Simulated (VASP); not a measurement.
RbIn3Cl4, 8 atoms in the cell. Symmetry: P6/mmm, No. 191, hexagonal system. The conventional cell has a = 6.741 Å, b = 6.741 Å, c = 8.572 Å, α = 90.00°, β = 90.00°, γ = 120.00°. Within 5.7 Å of Rb (site symmetry 6/mmm) lie 12 Cl at 4.37 Å and 12 In at 5.45 Å. In (site symmetry mmm) has 4 Cl at 3.01 Å and 4 In at 3.37 Å within 4.0 Å. Cl (site symmetry 3m) has 3 In at 3.01 Å and 4 Cl at 3.89 to 3.98 Å within 4.0 Å. The cell was generated, and may not be a known phase.

* Program: VASP 6.6.1
* Task: single point
* Functional: PBE
* Potentials or basis: VASP PAW PBE potentials, release 64 (Rb_sv, In_d, Cl)
* Cutoff: 500 eV
* k mesh: 2 × 2 × 2
* Occupations: gaussian, width 0.15 eV
* Spin: no spin polarisation
* Dipole correction: no
* Further INCAR settings: ALGO = Normal; EDIFF = 1e-06; NBANDS = 48

Potentials or basis: VASP PAW PBE potentials, release 64 (Rb_sv, In_d, Cl).

Command:

```console
$ cat potpaw_PBE.64/Rb_sv/POTCAR potpaw_PBE.64/In_d/POTCAR potpaw_PBE.64/Cl/POTCAR > POTCAR
$ mpirun -np 1 vasp_std > vasp.out
```

Hardware: 1 thread of Intel Xeon 8481C (shared host).

Q: Estimate the wall time of this run.

A: It took 120 s on 1 thread of Intel Xeon 8481C, with other jobs on the host, peak memory 0.42 GiB. Counts: scf iterations 16, k points 4.
